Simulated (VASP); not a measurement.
# ZnSe in VASP: single point with PBE+D3(BJ)

Aim: the single point of ZnSe with PBE+D3(BJ).

Everything below comes from runs of VASP 6.6.1. Logs are shortened: lines on timing, memory, paths and dates and some standing lists are left out, and cuts for length are marked.

### 1 The cell of the first run

The cell holds a slab with vacuum, 2 atoms: a = 4.107 Å, b = 4.107 Å, c = 28.000 Å, α = 90.00°, β = 90.00°, γ = 120.00°.

### 2 Single point, PBE+D3(BJ)

Input file INCAR:

```
SYSTEM = ZnSe
  ALGO = Normal
  DIPOL = 0.5 0.5 0.500
  EDIFF = 1E-6
  ENCUT = 400
  GGA = PE
  GGA_COMPAT = .False.
  IDIPOL = 3
  ISIF = 2
  ISMEAR = 0
  IVDW = 12
  LASPH = .True.
  LCHARG = .False.
  LDIPOL = .True.
  LREAL = .False.
  LWAVE = .False.
  NBANDS = 16
  NELM = 120
  NELMDL = -8
  PREC = Accurate
  SIGMA = 0.02
```

Input file KPOINTS:

```
k-points
0
Gamma
  9 9 1
  0 0 0
```

Input file POSCAR:

```
ZnSe
1.0
    4.1068761851      0.0000000000      0.0000000000
   -2.0534380926      3.5566591065      0.0000000000
    0.0000000000      0.0000000000     28.0000000000
Zn Se
1 1
Direct
    0.3333333333      0.6666666667      0.5086428571
    0.6666666667      0.3333333333      0.4913571429
```

Potentials or basis: VASP PAW PBE potentials, release 64 (Zn, Se).

The run is started by

```bash
$ cat potpaw_PBE.64/Zn/POTCAR potpaw_PBE.64/Se/POTCAR > POTCAR
$ mpirun -np 1 vasp_std > vasp.out
```

OUTCAR:

```text
SYSTEM = ZnSe
   EDIFF = 1E-6
   ENCUT = 400
   GGA = PE
   ISIF = 2
   ISMEAR = 0
   IVDW = 12
   LASPH = .True.
   LREAL = .False.
   NELM = 120
   NELMDL = -8
   PREC = Accurate
 IVDW          = 12

 ion  position               nearest neighbor table
   1  0.333  0.667  0.509-   2 2.42   2 2.42   2 2.42
   2  0.667  0.333  0.491-   1 2.42   1 2.42   1 2.42

  LATTYP: Found a hexagonal cell.
 ALAT       =     4.1068761851
 C/A-ratio  =     6.8178339784

  Lattice vectors:

 A1 = (   4.1068761851,   0.0000000000,   0.0000000000)
 A2 = (  -2.0534380926,   3.5566591065,   0.0000000000)
 A3 = (   0.0000000000,   0.0000000000,  28.0000000000)

Analysis of symmetry for initial positions (statically):
=====================================================================
 Subroutine PRICEL returns:
 Original cell was already a primitive cell.

 Routine SETGRP: Setting up the symmetry group for a
 hexagonal supercell.

 Subroutine GETGRP returns: Found  6 space group operations
 (whereof  6 operations were pure point group operations)
 out of a pool of 24 trial point group operations.

The static configuration has the point symmetry C_3v.

Analysis of symmetry for dynamics (positions and initial velocities):
=====================================================================
 Subroutine PRICEL returns:
 Original cell was already a primitive cell.

 Routine SETGRP: Setting up the symmetry group for a
 hexagonal supercell.

 Subroutine GETGRP returns: Found  6 space group operations
 (whereof  6 operations were pure point group operations)
 out of a pool of 24 trial point group operations.

The dynamic configuration has the point symmetry C_3v.

 Subroutine INISYM returns: Found  6 space group operations
 (whereof  6 operations are pure point group operations),
 and found     1 'primitive' translations

----------------------------------------------------------------------------------------

                                     Primitive cell

  volume of cell :     408.9892

  direct lattice vectors                    reciprocal lattice vectors
     4.106876185  0.000000000  0.000000000     0.243494071  0.140581367  0.000000000
    -2.053438093  3.556659107  0.000000000     0.000000000  0.281162734  0.000000000
     0.000000000  0.000000000 28.000000000     0.000000000  0.000000000  0.035714286

  length of vectors
     4.106876185  4.106876185 28.000000000     0.281162734  0.281162734  0.035714286
[... 67 lines left out ...]
   NELM   =    120;   NELMIN=  2; NELMDL= -8     # of ELM steps
   EDIFF  = 0.1E-05   stopping-criterion for ELM
   LREAL  =      F    real-space projection
[... 7 lines left out ...]
   TEBEG  =    0.0;   TEEND  =   0.0 temperature during run
   PSTRESS=    0.0 pullay stress
   NELECT =      18.0000    total number of electrons
   NUPDOWN=      -1.0000    fix difference up-down
   EMIN   =  10.00;   EMAX   =-10.00  energy-range for DOS
   EFERMI =   0.00;   METHOD = LEGACY
   ISMEAR =     0;   SIGMA  =   0.02  broadening in eV -4-tet -1-fermi 0-gaus
   EFERMI_NEDOS =   21; number of points for ismear=-14 and -15
   IALGO  =     38    algorithm
   IMIX   =      4    mixing-type and parameters
     AMIX     =   0.40;   BMIX     =  1.00
     AMIX_MAG =   1.60;   BMIX_MAG =  1.00
  volume/ion in A,a.u.               =     204.49      1380.00
  Fermi-wavevector in a.u.,A,eV,Ry     =   0.578001  1.092263  4.545500  0.334085
  Thomas-Fermi vector in A             =   1.621131
   LORBIT       =      0    0 simple, 1 ext, 2 COOP (PROOUT), +10 PAW based schemes
   GGA     = PE    functional components
   LHFCALC =     F    Hartree Fock is set to
   AEXX    =    0.0000 exact exchange contribution
   IVDW    =    12    specifies the selected vdW correction
   LEPSILON=     F    determine dielectric tensor
   LRPA    =     F    only Hartree local field effects (RPA)
 non-spin polarized calculation
 Gauss-broadening in eV      SIGMA  =   0.02
  energy-cutoff  :      400.00
  volume of cell :      408.99
 maximum number of plane-waves:      7477
 NGX is ok and might be reduce to    28
   NGX = 13   NGY = 13   NGZ = 91

 dipolmoment           0.000000      0.000000      0.000003 electrons x Angstroem

 number of electron      17.9999996 magnetization

 dipolmoment           0.000000      0.000000     -0.080241 electrons x Angstroem

 Free energy of the ion-electron system (eV)
  ---------------------------------------------------
  ext. energy  EPLUGINS =         0.00000000
  ---------------------------------------------------
  free energy    TOTEN  =        -5.51396735 eV

  energy without entropy =       -5.51396735  energy(sigma->0) =       -5.51396735

 E-fermi :  -4.8728     XC(G=0):  -1.4956

 val. band max:       -4.9847643750   @ k =   0.0000   0.0000   0.0000
 cond. band min:      -3.1728460926   @ k =   0.0000   0.0000   0.0000
 fundamental gap:      1.8119182824
 Fermi energy:        -4.8728198176

 k-point     1 :       0.0000    0.0000    0.0000
  band No.  band energies     occupation
      1     -17.0311      2.00000
      2     -11.1682      2.00000
      3     -11.1682      2.00000
      4     -10.8404      2.00000
      5     -10.8404      2.00000
      6     -10.8317      2.00000
[... 205 lines left out ...]
      3     -10.9785      2.00000
      4     -10.9024      2.00000
      5     -10.8466      2.00000
      6     -10.5651      2.00000
[... 8 lines left out ...]
     15       3.8815      0.00000
     16       4.1582      0.00000

------------------------ aborting loop because EDIFF is reached ----------------------------------------

 vacuum level on the upper side and lower side of the slab       (xc-potential included)        -0.493         0.480

 Edisp (eV)   -0.26408

 E8    (eV) :    -0.1182

  FORCE on cell =-STRESS in cart. coord.  units (eV):
  Direction    XX          YY          ZZ          XY          YZ          ZX
  --------------------------------------------------------------------------------------
  -------------------------------------------------------------------------------------
  Total      -1.16805    -1.16805    -0.20788     0.00000     0.00000     0.00000
  in kB      -4.57573    -4.57573    -0.81437     0.00000     0.00000     0.00000
  external pressure =       -3.32 kB  Pullay stress =        0.00 kB

 VOLUME and BASIS-vectors are now :
 -----------------------------------------------------------------------------
  energy-cutoff  :      400.00
  volume of cell :      408.99
      direct lattice vectors                 reciprocal lattice vectors
     4.106876185  0.000000000  0.000000000     0.243494071  0.140581367  0.000000000
    -2.053438093  3.556659107  0.000000000     0.000000000  0.281162734  0.000000000
     0.000000000  0.000000000 28.000000000     0.000000000  0.000000000  0.035714286

 POSITION                                       TOTAL-FORCE (eV/Angst)
 -----------------------------------------------------------------------------------
     -0.00000      2.37111     14.24200        -0.000000      0.000000     -0.296953
      2.05344      1.18555     13.75800         0.000000     -0.000000      0.296953
 -----------------------------------------------------------------------------------
    total drift:                               -0.000006      0.000003     -0.001223

  FREE ENERGIE OF THE ION-ELECTRON SYSTEM (eV)
  ---------------------------------------------------
  free  energy   TOTEN  =        -5.7780444949 eV

  energy  without entropy=       -5.7780444949  energy(sigma->0) =       -5.77804449

 vacuum level on the upper side and lower side of the slab         0.264         1.258
```

OSZICAR:

```text
N       E                     dE             d eps       ncg     rms          rms(c)
DAV:   1     0.776110177009E+02    0.77611E+02   -0.51677E+03   416   0.609E+02
DAV:   2     0.328657776338E+01   -0.74324E+02   -0.70256E+02   520   0.157E+02
DAV:   3    -0.574582248633E+01   -0.90324E+01   -0.89752E+01   424   0.499E+01
[... 17 lines left out ...]
DAV:  21    -0.551395899072E+01   -0.10094E-04   -0.39797E-07   352   0.352E-03    0.559E-04
DAV:  22    -0.551396333978E+01   -0.43491E-05   -0.84980E-08   352   0.175E-03    0.207E-04
DAV:  23    -0.551396552709E+01   -0.21873E-05   -0.54832E-08   320   0.681E-04    0.159E-04
DAV:  24    -0.551396706850E+01   -0.15414E-05   -0.42448E-08   352   0.527E-04    0.106E-04
DAV:  25    -0.551396735187E+01   -0.28337E-06   -0.33779E-09   352   0.216E-04
   1 F= -.57780445E+01 E0= -.57780445E+01  d E =-.690093E-17
```

It took 2.1 min on 1 thread of Intel Xeon 8481C, shared host; peak memory 0.41 GiB.

What came out:

| Quantity | Value |
| --- | --- |
| Free energy | -5.7780 eV |
| Largest force | 0.297 eV/Å |
| Band gap on the k mesh | 1.81 eV |
| Dispersion energy per atom | -0.132 eV |

Forces in eV/Å, atoms in the order of the input:
```
Zn   0.000  0.000 -0.297
Se   0.000  0.000  0.297
```

Levels at points of the mesh, in eV from the valence-band top:
| k point | band 7 | band 8 | band 9 | band 10 | band 11 | band 12 |
| --- | --- | --- | --- | --- | --- | --- |
| (0.00, 0.00, 0.00) | -1.64 | 0.00 | 0.00 | 1.81 | 4.48 | 5.42 |
